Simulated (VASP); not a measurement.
# Mg6ZrN (P-6m2) in VASP: single point with PBE

Aim: the single point of Mg6ZrN with PBE.

Program: VASP 6.6.1. These are calculated values, not measurements. Logs are shortened: lines on timing, memory, paths and dates and some standing lists are left out, and cuts for length are marked.

## (1) The cell of the first run

The structure is hexagonal, space group P-6m2 (No. 187). Conventional cell: a = 6.245 Å, b = 6.245 Å, c = 4.845 Å, α = 90.00°, β = 90.00°, γ = 120.00°. Within 4.0 Å of Mg (site symmetry mm2) lie 2 Zr at 3.01 Å and 8 Mg at 3.04 to 3.16 Å and 2 N at 3.12 Å. Within 3.9 Å of Mg (site symmetry mm2) lie 2 N at 2.99 Å and 8 Mg at 3.02 to 3.22 Å and 2 Zr at 3.12 Å. Zr (site symmetry -6m2) has 12 Mg at 3.01 to 3.12 Å within 4.0 Å. N (site symmetry -6m2) has 12 Mg at 2.99 to 3.12 Å within 3.9 Å.

The cell was generated, and may not be a known phase.

## (2) Single point, PBE

File INCAR:

```
SYSTEM = Mg6ZrN
PREC = Accurate
ENCUT = 600
EDIFF = 1E-6
ISMEAR = 0
SIGMA = 0.2
LREAL = .False.
LASPH = .True.
NELM = 120
ALGO = Normal
ISIF = 2
LWAVE = .False.
LCHARG = .False.
GGA = PE
NBANDS = 24
GGA_COMPAT = .False.
```

File KPOINTS:

```
regular mesh
0
Gamma
  3 3 4
  0 0 0
```

File POSCAR:

```
Mg6ZrN
1.0
    6.2450184713      0.0000000000      0.0000000000
   -3.1225092357      5.4083446433      0.0000000000
    0.0000000000      0.0000000000      4.8445073490
Mg Zr N
6 1 1
Direct
    0.6628070349      0.8314035175      0.5000000000
    0.1685964825      0.8314035175      0.5000000000
    0.1685964825      0.3371929651      0.5000000000
    0.3438478389      0.1719239195      0.0000000000
    0.8280760805      0.1719239195      0.0000000000
    0.8280760805      0.6561521611      0.0000000000
    0.3333333333      0.6666666667      0.0000000000
    0.6666666667      0.3333333333      0.5000000000
```

Potentials or basis: VASP PAW PBE potentials, release 64 (Mg, Zr_sv, N).

Command:

```
$ cat potpaw_PBE.64/Mg/POTCAR potpaw_PBE.64/Zr_sv/POTCAR potpaw_PBE.64/N/POTCAR > POTCAR
$ mpirun -np 1 vasp_std > vasp.out
```

OUTCAR:

```text
SYSTEM = Mg6ZrN
   PREC = Accurate
   ENCUT = 600
   EDIFF = 1E-6
   ISMEAR = 0
   LREAL = .False.
   LASPH = .True.
   NELM = 120
   ISIF = 2
   GGA = PE

 ion  position               nearest neighbor table
   1  0.663  0.831  0.500-   7 3.01   7 3.01   6 3.04   6 3.04   5 3.04   5 3.04   2 3.09   3 3.09
                             2 3.16   3 3.16
   2  0.169  0.831  0.500-   7 3.01   7 3.01   6 3.04   6 3.04   4 3.04   4 3.04   1 3.09   3 3.09
                             1 3.16   3 3.16
   3  0.169  0.337  0.500-   7 3.01   7 3.01   5 3.04   5 3.04   4 3.04   4 3.04   1 3.09   2 3.09
                             1 3.16   2 3.16
   4  0.344  0.172  0.000-   5 3.02   6 3.02   3 3.04   3 3.04   2 3.04   2 3.04   7 3.12   7 3.12
                             5 3.22   6 3.22
   5  0.828  0.172  0.000-   4 3.02   6 3.02   3 3.04   3 3.04   1 3.04   1 3.04   7 3.12   7 3.12
                             4 3.22   6 3.22
   6  0.828  0.656  0.000-   4 3.02   5 3.02   2 3.04   2 3.04   1 3.04   1 3.04   7 3.12   7 3.12
                             4 3.22   5 3.22
   7  0.333  0.667  0.000-   1 3.01   1 3.01   2 3.01   2 3.01   3 3.01   3 3.01   6 3.12   6 3.12
                             5 3.12   5 3.12   4 3.12   4 3.12
   8  0.667  0.333  0.500-

  LATTYP: Found a hexagonal cell.
 ALAT       =     6.2450184713
 C/A-ratio  =     0.7757394748

  Lattice vectors:

 A1 = (   6.2450184713,   0.0000000000,   0.0000000000)
 A2 = (  -3.1225092357,   5.4083446433,   0.0000000000)
 A3 = (   0.0000000000,   0.0000000000,   4.8445073490)

Analysis of symmetry for initial positions (statically):
=====================================================================
 Subroutine PRICEL returns:
 Original cell was already a primitive cell.

 Routine SETGRP: Setting up the symmetry group for a
 hexagonal supercell.

 Subroutine GETGRP returns: Found 12 space group operations
 (whereof 12 operations were pure point group operations)
 out of a pool of 24 trial point group operations.

The static configuration has the point symmetry D_3h.

Analysis of symmetry for dynamics (positions and initial velocities):
=====================================================================
 Subroutine PRICEL returns:
 Original cell was already a primitive cell.

 Routine SETGRP: Setting up the symmetry group for a
 hexagonal supercell.

 Subroutine GETGRP returns: Found 12 space group operations
 (whereof 12 operations were pure point group operations)
 out of a pool of 24 trial point group operations.

The dynamic configuration has the point symmetry D_3h.

 Subroutine INISYM returns: Found 12 space group operations
 (whereof 12 operations are pure point group operations),
 and found     1 'primitive' translations

----------------------------------------------------------------------------------------

                                     Primitive cell

  volume of cell :     163.6243

  direct lattice vectors                    reciprocal lattice vectors
     6.245018471  0.000000000  0.000000000     0.160127629  0.092449730  0.000000000
    -3.122509236  5.408344643  0.000000000     0.000000000  0.184899459  0.000000000
     0.000000000  0.000000000  4.844507349     0.000000000  0.000000000  0.206419338

  length of vectors
     6.245018471  6.245018471  4.844507349     0.184899459  0.184899459  0.206419338

  position of ions in fractional coordinates (direct lattice)
     0.662807035  0.831403518  0.500000000
     0.168596482  0.831403518  0.500000000
     0.168596482  0.337192965  0.500000000
     0.343847839  0.171923920  0.000000000
     0.828076080  0.171923920  0.000000000
     0.828076080  0.656152161  0.000000000
     0.333333333  0.666666667  0.000000000
     0.666666667  0.333333333  0.500000000

  ion indices of the primitive-cell ions
   primitive index   ion index
                 1           1
                 2           2
                 3           3
                 4           4
                 5           5
                 6           6
                 7           7
                 8           8

----------------------------------------------------------------------------------------

 KPOINTS: regular mesh

Automatic generation of k-mesh.
 Grid dimensions read from file:
 generate k-points for:    3    3    4

 Generating k-lattice:

  Cartesian coordinates                     Fractional coordinates (reciprocal lattice)
     0.053375876  0.030816577  0.000000000     0.333333333  0.000000000  0.000000000
     0.000000000  0.061633153  0.000000000     0.000000000  0.333333333  0.000000000
     0.000000000  0.000000000  0.051604835     0.000000000  0.000000000  0.250000000

  Length of vectors
     0.061633153  0.061633153  0.051604835

  Shift w.r.t. Gamma in fractional coordinates (k-lattice)
     0.000000000  0.000000000  0.000000000

 Subroutine IBZKPT returns following result:
 ===========================================

 Found      9 irreducible k-points:

 Following reciprocal coordinates:
            Coordinates               Weight
  0.000000  0.000000  0.000000      1.000000
  0.333333 -0.000000  0.000000      6.000000
  0.333333  0.333333  0.000000      2.000000
  0.000000  0.000000  0.250000      2.000000
  0.333333 -0.000000  0.250000     12.000000
  0.333333  0.333333  0.250000      4.000000
  0.000000  0.000000  0.500000      1.000000
  0.333333 -0.000000  0.500000      6.000000
  0.333333  0.333333  0.500000      2.000000
   k-points           NKPTS =      9   k-points in BZ     NKDIM =      9   number of bands    NBANDS=     24
   number of dos      NEDOS =    301   number of ions     NIONS =      8
   total plane-waves  NPLWV = 100000
   dimension x,y,z NGX =    50 NGY =   50 NGZ =   40
   dimension x,y,z NGXF=   100 NGYF=  100 NGZF=   80
   ions per type =               6   1   1
   NGX,Y,Z   is equivalent  to a cutoff of  13.31, 13.31, 13.73 a.u.
   NGXF,Y,Z  is equivalent  to a cutoff of  26.62, 26.62, 27.45 a.u.
 SYSTEM =  Mg6ZrN
   PREC   = accura    normal or accurate (medium, high low for compatibility)
   ISTART =      0    job   : 0-new  1-cont  2-samecut
   ICHARG =      2    charge: 1-file 2-atom 10-const
   ISPIN  =      1    spin polarized calculation?
   LNONCOLLINEAR =      F non collinear calculations
   LSORBIT =      F    spin-orbit coupling
   LASPH  =      T    aspherical Exc in radial PAW
   ENCUT  =  600.0 eV  44.10 Ry    6.64 a.u.  12.47 12.47  9.68*2*pi/ulx,y,z
   NELM   =    120;   NELMIN=  2; NELMDL= -5     # of ELM steps
   EDIFF  = 0.1E-05   stopping-criterion for ELM
   LREAL  =      F    real-space projection
   EDIFFG = 0.1E-04   stopping-criterion for IOM
   NSW    =      0    number of steps for IOM
   IBRION =     -1    ionic relax: 0-MD 1-quasi-New 2-CG
   NFREE  =      0    steps in history (QN), initial steepest desc. (CG)
   ISIF   =      2    stress and relaxation
   ISYM   =      2    0-nonsym 1-usesym 2-fastsym
   POTIM  = 0.5000    time-step for ionic-motion
   TEBEG  =    0.0;   TEEND  =   0.0 temperature during run
   PSTRESS=    0.0 pullay stress
   NELECT =      29.0000    total number of electrons
   NUPDOWN=      -1.0000    fix difference up-down
   EMIN   =  10.00;   EMAX   =-10.00  energy-range for DOS
   EFERMI =   0.00;   METHOD = LEGACY
   ISMEAR =     0;   SIGMA  =   0.20  broadening in eV -4-tet -1-fermi 0-gaus
   EFERMI_NEDOS =   21; number of points for ismear=-14 and -15
   IALGO  =     38    algorithm
   IMIX   =      4    mixing-type and parameters
     AMIX     =   0.40;   BMIX     =  1.00
     AMIX_MAG =   1.60;   BMIX_MAG =  1.00
  volume/ion in A,a.u.               =      20.45       138.02
  Fermi-wavevector in a.u.,A,eV,Ry     =   0.919584  1.737763 11.505569  0.845635
  Thomas-Fermi vector in A             =   2.044795
   LORBIT       =      0    0 simple, 1 ext, 2 COOP (PROOUT), +10 PAW based schemes
   GGA     = PE    functional components
   LHFCALC =     F    Hartree Fock is set to
   AEXX    =    0.0000 exact exchange contribution
   IVDW    =     0    specifies the selected vdW correction
   LEPSILON=     F    determine dielectric tensor
   LRPA    =     F    only Hartree local field effects (RPA)
 non-spin polarized calculation
 Gauss-broadening in eV      SIGMA  =   0.20
  energy-cutoff  :      600.00
  volume of cell :      163.62
 maximum number of plane-waves:      5479
 NGX is ok and might be reduce to    50

 number of electron      29.0000000 magnetization

 Free energy of the ion-electron system (eV)
  ---------------------------------------------------
  ext. energy  EPLUGINS =         0.00000000
  ---------------------------------------------------
  free energy    TOTEN  =       -21.88238502 eV

  energy without entropy =      -21.75484971  energy(sigma->0) =      -21.81861736

 E-fermi :   3.3794     XC(G=0):  -9.1051

 val. band max:        3.3656365835   @ k =   0.3333  -0.0000   0.5000
 cond. band min:       3.4210367559   @ k =   0.3333   0.3333   0.5000
 fundamental gap:      0.0554001725
 Fermi energy:         3.3793944015

 k-point     1 :       0.0000    0.0000    0.0000
  band No.  band energies     occupation
      1     -45.3455      2.00000
      2     -23.4544      2.00000
      3     -23.3984      2.00000
      4     -23.3984      2.00000
      5      -8.8323      2.00000
      6      -2.5844      2.00000
[... 16 lines left out ...]
     23       7.3007      0.00000
     24       7.3007      0.00000

 k-point     2 :       0.3333   -0.0000    0.0000
  band No.  band energies     occupation
      1     -45.3455      2.00000
      2     -23.4544      2.00000
      3     -23.3991      2.00000
      4     -23.3987      2.00000
      5      -8.8176      2.00000
      6      -2.3022      2.00000
[... 16 lines left out ...]
     23       6.6864      0.00000
     24       7.9054      0.00000
[... 160 lines left out ...]
     23       7.5806      0.00000
     24       8.2243      0.00000

 k-point     9 :       0.3333    0.3333    0.5000
  band No.  band energies     occupation
      1     -45.3453      2.00000
      2     -23.4620      2.00000
      3     -23.3984      2.00000
      4     -23.3984      2.00000
      5      -8.7606      2.00000
      6      -0.6064      2.00000
[... 16 lines left out ...]
     23       7.3198      0.00000
     24       7.8407      0.00000

------------------------ aborting loop because EDIFF is reached ----------------------------------------

  FORCE on cell =-STRESS in cart. coord.  units (eV):
  Direction    XX          YY          ZZ          XY          YZ          ZX
  --------------------------------------------------------------------------------------
  -------------------------------------------------------------------------------------
  Total        0.5419147      0.5419147     -0.3598458     -0.0000000      0.0000000      0.0000000
  in kB        5.3063248      5.3063248     -3.5235412     -0.0000000      0.0000000      0.0000000
  external PRESSURE =       2.3630362 kB  Pullay stress =       0.0000000 kB

 VOLUME and BASIS-vectors are now :
 -----------------------------------------------------------------------------
  energy-cutoff  :      600.00
  volume of cell :      163.62
      direct lattice vectors                 reciprocal lattice vectors
     6.245018471  0.000000000  0.000000000     0.160127629  0.092449730  0.000000000
    -3.122509236  5.408344643  0.000000000     0.000000000  0.184899459  0.000000000
     0.000000000  0.000000000  4.844507349     0.000000000  0.000000000  0.206419338

 POSITION                                       TOTAL-FORCE (eV/Angst)
 -----------------------------------------------------------------------------------
      1.54318      4.49652      2.42225         0.004358      0.002516     -0.000000
     -1.54318      4.49652      2.42225        -0.004358      0.002516     -0.000000
     -0.00000      1.82366      2.42225         0.000000     -0.005033      0.000000
      1.61050      0.92982      0.00000         0.058714      0.033898      0.000000
      4.63452      0.92982      0.00000        -0.058714      0.033898      0.000000
      3.12251      3.54870      0.00000         0.000000     -0.067797     -0.000000
     -0.00000      3.60556      0.00000         0.000000      0.000000     -0.000000
      3.12251      1.80278      2.42225         0.000000      0.000000     -0.000000
 -----------------------------------------------------------------------------------
    total drift:                                0.000000     -0.000000     -0.000000

  FREE ENERGIE OF THE ION-ELECTRON SYSTEM (eV)
  ---------------------------------------------------
  free  energy   TOTEN  =       -21.8823850188 eV

  energy  without entropy=      -21.7548497097  energy(sigma->0) =      -21.81861736
```

It took 1.7 min on 1 thread of Intel Xeon 8481C, shared host; peak memory 0.32 GiB.

What came out:

```
Free energy            : -21.8824 eV
Pressure               : 0.2 GPa
Largest force          : 0.068 eV/Å
Band gap on the k mesh : zero (an odd number of electrons rules out a gap without spin polarisation)
```

Forces on the atoms (eV/Å):
```
Mg   0.004  0.003  0.000
Mg  -0.004  0.003  0.000
Mg   0.000 -0.005  0.000
Mg   0.059  0.034  0.000
Mg  -0.059  0.034  0.000
Mg   0.000 -0.068  0.000
Zr   0.000  0.000  0.000
N    0.000  0.000  0.000
```

Stress tensor (GPa, compression positive):
```
 0.53  0.00  0.00
 0.00  0.53  0.00
 0.00  0.00 -0.35
```

Caveat: the k points lie up to 0.39 Å⁻¹ apart, too coarse for converged energies and pressures of a metal.

The gap in the log of VASP goes by the Fermi energy; the results here count the filled bands.